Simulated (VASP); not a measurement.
Here is a VASP 6.6.1 calculation.

The input INCAR:

```
PREC     = Accurate       # precision mode
ENCUT    = 410            # plane-wave cutoff, eV
EDIFF    = 1E-6           # SCF threshold, eV
ISMEAR   = 0              # smearing method
SIGMA    = 0.05           # smearing width, eV
LREAL    = F              # projectors in reciprocal space
LASPH    = T              # aspherical terms in the spheres
NELM     = 120            # most SCF steps
ALGO     = Normal         # electronic algorithm
ISIF     = 2              # what is computed and relaxed
LWAVE    = F              # write WAVECAR
LCHARG   = F              # write CHGCAR
LDIPOL   = T            
IDIPOL   = 3            
DIPOL    = 0.5 0.5 0.393
GGA      = CA             # functional
NBANDS   = 66             # bands
GGA_COMPAT= F            
NELMDL   = -8
```

File KPOINTS:

```
regular mesh
0
Gamma
  12 12 1
```

File POSCAR:

```
Ge8H
1.0
    3.9750345908      0.0000000286      0.0000000000
   -1.9875173202      3.4424809222      0.0000000000
    0.0000000000      0.0000000000     30.7100953022
Ge H
8 1
Direct
    0.0000000000      0.0000000000      0.2471935828
    0.6666666667      0.3333333333      0.2723602112
    0.6666666667      0.3333333333      0.3512812754
    0.3333333333      0.6666666667      0.3776512084
    0.3333333333      0.6666666667      0.4568506062
    1.0000000000      0.0000000000      0.4832904706
    0.0000000000      0.0000000000      0.5626412150
    0.6666666667      0.3333333333      0.5891002642
    0.0000000000      0.0000000000      0.1967852998
```

Potentials or basis: VASP PAW LDA potentials, release 64 (Ge_d, H).

Launch:

```bash
$ cat potpaw_LDA.64/Ge_d/POTCAR potpaw_LDA.64/H/POTCAR > POTCAR
$ mpirun -np 1 vasp_std > vasp.out
```

What does it give for the largest force?

0.314 eV/Å.

Estimate the band gap on the k mesh.

zero (an odd number of electrons rules out a gap without spin polarisation).

Forces in eV/Å, atoms in the order of the input:
```
Ge   0.000  0.000 -0.002
Ge   0.000  0.000 -0.003
Ge   0.000  0.000 -0.036
Ge   0.000  0.000 -0.017
Ge   0.000  0.000  0.075
Ge   0.000  0.000 -0.088
Ge   0.000  0.000  0.314
Ge   0.000  0.000 -0.211
H    0.000  0.000 -0.032
```

Caveat: an odd number of electrons without spin polarisation forces a metal; a magnetic or distorted state may lie lower.

Timing: the LDA single point behind this (9 atoms in its input) took 16 min (wall time) on one MPI rank of virtual AMD Turin. The host was shared, so the time is rough.
